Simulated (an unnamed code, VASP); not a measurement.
**One calculation of WS2, two programs**

```xyz
3
Lattice="3.1803 0.0000 0.0000 -1.5902 2.7542 0.0000 0.0000 0.0000 30.8326" Properties=species:S:1:pos:R:3 pbc="T T T"
W     0.0000    1.8362    9.0000
S     1.5902    0.9181   10.5596
S     1.5902    0.9181    7.4404
```

Alike in both runs: task single point; functional r2SCAN; k mesh 12 × 12 × 1; no spin polarisation.

```csv
,VASP,unnamed code
version,VASP 6.6.1,unnamed code
potentials or method,"VASP PAW PBE potentials, release 64 (W_sv, S)","plane waves, PAW"
plane-wave cutoff (eV),440,500
occupations,"gaussian, width 0.01 eV",fixed
valence electrons in the cell,26,26
```

The unnamed code gave:

* gap on the k mesh at the Fermi level (eV): 1.90
* rms of the force components (eV/Å): 0.002

Which values does VASP return?

gap on the k mesh at the Fermi level (eV): 1.92; rms of the force components (eV/Å): 0.008.

VASP's potentials were made for PBE, not for r2SCAN. Atom by atom the forces differ by 0.010 eV/Å (rms over components).

Neither program's run includes spin-orbit coupling.

How long it took:

|  | VASP | unnamed code |
| --- | --- | --- |
| wall time | not given | 16 s |
| run on | 1 core | 4 threads |
| processor | Intel Xeon 8259CL | Arm Neoverse N1 |
| launch command | `mpirun -np 1 vasp_std > vasp.out` | `dft run input.yaml --threads 4 --pin off --max-ram 7372MiB --backend cpu --events-out ev --progress --plain --runs-dir out` |

Each run was timed once on a host shared with other jobs, which can slow it. A time includes anything else that the run computed. The unnamed code was a development build. These times show the scale of the cost.
